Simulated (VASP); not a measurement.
# SiSn6O16 (a cell with a defect) in VASP: single point with PBE

Aim: the single point of SiSn6O16 (a cell with a defect) with PBE.

Program: VASP 6.6.1. These are calculated values, not measurements. Logs are shortened: lines on timing, memory, paths and dates and some standing lists are left out, and cuts for length are marked.

### 1 The cell of the first run

The cell holds a defect, 23 atoms: a = 6.827 Å, b = 6.827 Å, c = 6.476 Å, α = 90.00°, β = 90.00°, γ = 90.00°.

### 2 Single point, PBE

INCAR reads:

```
PREC = Accurate
ENCUT = 520
EDIFF = 1E-6
ISMEAR = -1
SIGMA = 0.01
LREAL = F
LASPH = T
NELM = 120
ALGO = Normal
ISIF = 2
LWAVE = F
LCHARG = F
GGA = PE
NBANDS = 109
NELECT = 188.0
GGA_COMPAT = F
```

KPOINTS reads:

```
Automatic mesh
0
Gamma
  1 1 1
```

POSCAR reads:

```
SiSn6O16
1.0
    4.8274600300      4.8274600300      0.0000000000
   -4.8274600300      4.8274600300      0.0000000000
    0.0000000000      0.0000000000      6.4759066800
Sn Si O
6 1 16
Direct
    0.0009512249      0.4987380496      0.2585986925
    0.4986753873     -0.0124002062      0.2410385259
   -0.0016689936     -0.0003964818     -0.0004481226
   -0.0003666524      0.4994398680      0.7402575789
    0.4981566880      0.0100971318      0.7583015387
   -0.0005064775     -0.0011759807      0.4995328314
    0.4660015797      0.4999977183     -0.0006173653
   -0.0032318238      0.8082390068      0.2493098001
    0.4928685034      0.2974452385      0.1635874407
    0.0055604810      0.1896831863      0.2501082983
    0.5023798198      0.6702600291      0.2059178839
    0.2946697624     -0.0055353125     -0.0001272409
    0.8285947424      0.4926468547     -0.0001513302
    0.2092730947      0.5057082782     -0.0012066264
    0.7025194365      0.0040363876     -0.0005202360
   -0.0027156103      0.8084585840      0.7495338089
    0.4959543912      0.3279289710      0.7932470701
    0.0057476395      0.1898289151      0.7492300677
    0.5070823963      0.7007042998      0.8353781590
    0.3071957076     -0.0032793643      0.4994661226
    0.8072123800      0.4936580490      0.4989278196
    0.1932115428      0.5049324044      0.4999724610
    0.6913030826      0.0012756191      0.4996582193
```

Potentials or basis: VASP PAW PBE potentials, release 64 (Sn_d, Si, O).

Started as:

```bash
> cat potpaw_PBE.64/Sn_d/POTCAR potpaw_PBE.64/Si/POTCAR potpaw_PBE.64/O/POTCAR > POTCAR
> mpirun -np 1 vasp_gam > vasp.out
```

OUTCAR:

```text
PREC = Accurate
   ENCUT = 520
   EDIFF = 1E-6
   ISMEAR = -1
   LREAL = F
   LASPH = T
   NELM = 120
   ISIF = 2
   GGA = PE
   NELECT = 188.0

 ion  position               nearest neighbor table
   1  0.001  0.499  0.259-  22 2.04  21 2.04  13 2.05  10 2.11   8 2.11  14 2.20   4 3.12   4 3.36
                             6 3.75   6 3.75
   2  0.499  0.988  0.241-  12 2.09  15 2.10  20 2.12  23 2.13   9 2.17  11 2.18   5 3.13   5 3.35
                             3 3.75   3 3.76
   3  0.998  1.000  1.000-  15 2.02  12 2.02  18 2.08  10 2.08   8 2.08  16 2.08   6 3.24   6 3.24
                             2 3.75   5 3.75   5 3.76   2 3.76
   4  1.000  0.499  0.740-  22 2.04  21 2.04  13 2.05  16 2.11  18 2.11  14 2.20   1 3.12   1 3.36
                             6 3.75   6 3.76
   5  0.498  0.010  0.758-  15 2.09  12 2.09  20 2.13  23 2.13  19 2.17  17 2.18   2 3.13   2 3.35
                             3 3.75   3 3.76
   6  0.999  0.999  0.500-  10 2.08  16 2.08  18 2.08   8 2.08  20 2.10  23 2.10   3 3.24   3 3.24
                             4 3.75   1 3.75   1 3.75   4 3.76
   7  0.466  0.500  0.999-  14 1.75   9 1.75  19 1.76  11 1.79  17 1.79  13 2.48
   8  0.997  0.808  0.249-   6 2.08   3 2.08   1 2.11
   9  0.493  0.297  0.164-   7 1.75   2 2.17
  10  0.006  0.190  0.250-   6 2.08   3 2.08   1 2.11
  11  0.502  0.670  0.206-   7 1.79   2 2.18
  12  0.295  0.994  1.000-   3 2.02   2 2.09   5 2.09
  13  0.829  0.493  1.000-   4 2.05   1 2.05   7 2.48
  14  0.209  0.506  0.999-   7 1.75   4 2.20   1 2.20
  15  0.703  0.004  0.999-   3 2.02   5 2.09   2 2.10
  16  0.997  0.808  0.750-   6 2.08   3 2.08   4 2.11
  17  0.496  0.328  0.793-   7 1.79   5 2.18
  18  0.006  0.190  0.749-   3 2.08   6 2.08   4 2.11
  19  0.507  0.701  0.835-   7 1.76   5 2.17
  20  0.307  0.997  0.499-   6 2.10   2 2.12   5 2.13
  21  0.807  0.494  0.499-   4 2.04   1 2.04
  22  0.193  0.505  0.500-   1 2.04   4 2.04
  23  0.691  0.001  0.500-   6 2.10   2 2.13   5 2.13

  LATTYP: Found a simple tetragonal cell.
 ALAT       =     6.8270594462
 C/A-ratio  =     0.9485645659

  Lattice vectors:

 A1 = (   4.8274600300,   4.8274600300,   0.0000000000)
 A2 = (  -4.8274600300,   4.8274600300,   0.0000000000)
 A3 = (   0.0000000000,   0.0000000000,   6.4759066800)

Analysis of symmetry for initial positions (statically):
=====================================================================
 Subroutine PRICEL returns:
 Original cell was already a primitive cell.

 Routine SETGRP: Setting up the symmetry group for a
 simple tetragonal supercell.

 Subroutine GETGRP returns: Found  1 space group operations
 (whereof  1 operations were pure point group operations)
 out of a pool of 16 trial point group operations.

The static configuration has the point symmetry C_1 .

Analysis of symmetry for dynamics (positions and initial velocities):
=====================================================================
 Subroutine PRICEL returns:
 Original cell was already a primitive cell.

 Routine SETGRP: Setting up the symmetry group for a
 simple tetragonal supercell.

 Subroutine GETGRP returns: Found  1 space group operations
 (whereof  1 operations were pure point group operations)
 out of a pool of 16 trial point group operations.

The dynamic configuration has the point symmetry C_1 .

 Subroutine INISYM returns: Found  1 space group operations
 (whereof  1 operations are pure point group operations),
 and found     1 'primitive' translations

----------------------------------------------------------------------------------------

                                     Primitive cell

  volume of cell :     301.8339

  direct lattice vectors                    reciprocal lattice vectors
     4.827460030  4.827460030  0.000000000     0.103574136  0.103574136  0.000000000
    -4.827460030  4.827460030  0.000000000    -0.103574136  0.103574136  0.000000000
     0.000000000  0.000000000  6.475906680     0.000000000  0.000000000  0.154418532

  length of vectors
     6.827059446  6.827059446  6.475906680     0.146475947  0.146475947  0.154418532

  position of ions in fractional coordinates (direct lattice)
     0.000951225  0.498738050  0.258598693
     0.498675387  0.987599794  0.241038526
     0.998331006  0.999603518  0.999551877
     0.999633348  0.499439868  0.740257579
     0.498156688  0.010097132  0.758301539
     0.999493523  0.998824019  0.499532831
[... 15 lines left out ...]
     0.193211543  0.504932404  0.499972461
     0.691303083  0.001275619  0.499658219

  ion indices of the primitive-cell ions
   primitive index   ion index
                 1           1
                 2           2
                 3           3
                 4           4
                 5           5
                 6           6
[... 15 lines left out ...]
                22          22
                23          23

----------------------------------------------------------------------------------------

 KPOINTS: Automatic mesh

Automatic generation of k-mesh.
 Grid dimensions read from file:
 generate k-points for:    1    1    1

 Generating k-lattice:

  Cartesian coordinates                     Fractional coordinates (reciprocal lattice)
     0.103574136  0.103574136  0.000000000     1.000000000  0.000000000  0.000000000
    -0.103574136  0.103574136  0.000000000     0.000000000  1.000000000  0.000000000
     0.000000000  0.000000000  0.154418532     0.000000000  0.000000000  1.000000000

  Length of vectors
     0.146475947  0.146475947  0.154418532

  Shift w.r.t. Gamma in fractional coordinates (k-lattice)
     0.000000000  0.000000000  0.000000000

 Subroutine IBZKPT returns following result:
 ===========================================

 Found      1 irreducible k-points:

 Following reciprocal coordinates:
            Coordinates               Weight
  0.000000  0.000000  0.000000      1.000000
   k-points           NKPTS =      1   k-points in BZ     NKDIM =      1   number of bands    NBANDS=    109
   number of dos      NEDOS =    301   number of ions     NIONS =     23
   total plane-waves  NPLWV = 139968
   dimension x,y,z NGX =    54 NGY =   54 NGZ =   48
   dimension x,y,z NGXF=   108 NGYF=  108 NGZF=   96
   ions per type =               6   1  16
   NGX,Y,Z   is equivalent  to a cutoff of  13.15, 13.15, 12.32 a.u.
   NGXF,Y,Z  is equivalent  to a cutoff of  26.30, 26.30, 24.64 a.u.
 SYSTEM =  unknown system
   PREC   = accura    normal or accurate (medium, high low for compatibility)
   ISTART =      0    job   : 0-new  1-cont  2-samecut
   ICHARG =      2    charge: 1-file 2-atom 10-const
   ISPIN  =      1    spin polarized calculation?
   LNONCOLLINEAR =      F non collinear calculations
   LSORBIT =      F    spin-orbit coupling
   LASPH  =      T    aspherical Exc in radial PAW
   ENCUT  =  520.0 eV  38.22 Ry    6.18 a.u.  12.69 12.69 12.04*2*pi/ulx,y,z
   NELM   =    120;   NELMIN=  2; NELMDL= -5     # of ELM steps
   EDIFF  = 0.1E-05   stopping-criterion for ELM
   LREAL  =      F    real-space projection
   EDIFFG = 0.1E-04   stopping-criterion for IOM
   NSW    =      0    number of steps for IOM
   IBRION =     -1    ionic relax: 0-MD 1-quasi-New 2-CG
   NFREE  =      0    steps in history (QN), initial steepest desc. (CG)
   ISIF   =      2    stress and relaxation
   ISYM   =      2    0-nonsym 1-usesym 2-fastsym
   POTIM  = 0.5000    time-step for ionic-motion
   TEBEG  =    0.0;   TEEND  =   0.0 temperature during run
   PSTRESS=    0.0 pullay stress
   NELECT =     188.0000    total number of electrons
   NUPDOWN=      -1.0000    fix difference up-down
   EMIN   =  10.00;   EMAX   =-10.00  energy-range for DOS
   EFERMI =   0.00;   METHOD = LEGACY
   ISMEAR =    -1;   SIGMA  =   0.01  broadening in eV -4-tet -1-fermi 0-gaus
   EFERMI_NEDOS =   21; number of points for ismear=-14 and -15
   IALGO  =     38    algorithm
   IMIX   =      4    mixing-type and parameters
     AMIX     =   0.40;   BMIX     =  1.00
     AMIX_MAG =   1.60;   BMIX_MAG =  1.00
  volume/ion in A,a.u.               =      13.12        88.56
  Fermi-wavevector in a.u.,A,eV,Ry     =   1.398100  2.642025 26.595072  1.954683
  Thomas-Fermi vector in A             =   2.521291
   LORBIT       =      0    0 simple, 1 ext, 2 COOP (PROOUT), +10 PAW based schemes
   GGA     = PE    functional components
   LHFCALC =     F    Hartree Fock is set to
   AEXX    =    0.0000 exact exchange contribution
   IVDW    =     0    specifies the selected vdW correction
   LEPSILON=     F    determine dielectric tensor
   LRPA    =     F    only Hartree local field effects (RPA)
 non-spin polarized calculation
  energy-cutoff  :      520.00
  volume of cell :      301.83
 maximum number of plane-waves:      4061
 NGX is ok and might be reduce to    50
   NGX = 25   NGY = 25   NGZ = 25

 number of electron     188.0000008 magnetization

 Free energy of the ion-electron system (eV)
  ---------------------------------------------------
  ext. energy  EPLUGINS =         0.00000000
  ---------------------------------------------------
  free energy    TOTEN  =      -117.54375081 eV

  energy without entropy =     -117.54375063  energy(sigma->0) =     -117.54375072

 E-fermi :   4.9944     XC(G=0): -10.5419

 val. band max:        4.8435153877   @ k =   0.0000   0.0000   0.0000
 cond. band min:       5.1453476074   @ k =   0.0000   0.0000   0.0000
 fundamental gap:      0.3018322197
 Fermi energy:         4.9944306605

 k-point     1 :       0.0000    0.0000    0.0000
  band No.  band energies     occupation
      1     -17.6071      2.00000
      2     -17.5816      2.00000
      3     -17.3378      2.00000
      4     -17.2028      2.00000
      5     -17.1005      2.00000
      6     -16.9043      2.00000
[... 98 lines left out ...]
    105      12.2432      0.00000
    106      12.5225      0.00000
 [bands above 106 left out]

------------------------ aborting loop because EDIFF is reached ----------------------------------------

  FORCE on cell =-STRESS in cart. coord.  units (eV):
  Direction    XX          YY          ZZ          XY          YZ          ZX
  --------------------------------------------------------------------------------------
  -------------------------------------------------------------------------------------
  Total       45.4411037     44.3995651     46.8005984      7.5893564     -0.3709402      0.4306393
  in kB      241.2078861    235.6792505    248.4242786     40.2853905     -1.9690037      2.2858949
  external PRESSURE =     241.7704717 kB  Pullay stress =       0.0000000 kB

 VOLUME and BASIS-vectors are now :
 -----------------------------------------------------------------------------
  energy-cutoff  :      520.00
  volume of cell :      301.83
      direct lattice vectors                 reciprocal lattice vectors
     4.827460030  4.827460030  0.000000000     0.103574136  0.103574136  0.000000000
    -4.827460030  4.827460030  0.000000000    -0.103574136  0.103574136  0.000000000
     0.000000000  0.000000000  6.475906680     0.000000000  0.000000000  0.154418532

 POSITION                                       TOTAL-FORCE (eV/Angst)
 -----------------------------------------------------------------------------------
     -2.40305      2.41223      1.67466         0.002518      0.005718     -0.023948
     -2.36026      7.17493      1.56094         0.011181     -0.006999      0.016491
     -0.00614      9.64495      6.47300         0.000433     -0.004678      0.001585
      2.41466      7.23672      4.79384         0.001901      0.003440      0.024662
      2.35609      2.45358      4.91069        -0.016440      0.022196     -0.022174
      0.00323      9.64680      3.23493        -0.002622     -0.000513      0.001315
[... 15 lines left out ...]
     -1.50482      3.37026      3.23778         0.075258      0.079894      0.000488
      3.33108      3.34340      3.23574         0.003996      0.000130     -0.000067
 -----------------------------------------------------------------------------------
    total drift:                                0.000640      0.002631     -0.000907

  FREE ENERGIE OF THE ION-ELECTRON SYSTEM (eV)
  ---------------------------------------------------
  free  energy   TOTEN  =      -117.5437508100 eV

  energy  without entropy=     -117.5437506304  energy(sigma->0) =     -117.54375072
```

It took 2.3 min on 1 thread of Intel Xeon 8481C, shared host; peak memory 0.33 GiB.

What came out:

| Item | Value |
| --- | --- |
| Free energy | -117.5438 eV |
| Largest force | 0.110 eV/Å |

Forces in eV/Å, atoms in the order of the input:
```
Sn   0.003  0.006 -0.024
Sn   0.011 -0.007  0.016
Sn   0.000 -0.005  0.002
Sn   0.002  0.003  0.025
Sn  -0.016  0.022 -0.022
Sn  -0.003 -0.001  0.001
Si   0.034  0.015  0.000
O    0.026 -0.017 -0.009
O   -0.011  0.014  0.012
O   -0.021  0.025 -0.009
O    0.006 -0.011  0.003
O   -0.004 -0.006 -0.002
O   -0.051 -0.048  0.001
O    0.006  0.004 -0.002
O    0.007  0.004  0.001
O    0.027 -0.020  0.007
O   -0.013  0.006 -0.006
O   -0.020  0.026  0.006
O    0.009 -0.013  0.001
O   -0.003 -0.004  0.000
O   -0.068 -0.073  0.000
O    0.075  0.080  0.000
O    0.004  0.000  0.000
```

Caveat: the k points lie up to 0.97 Å⁻¹ apart, too coarse for converged energies, forces and pressures; the cell carries a net charge on a neutralising background, which shifts energy and pressure; the cell is charged against a uniform background, so pressure and absolute levels hang on convention; spin-orbit coupling is left out, which moves the levels of the heavy elements.
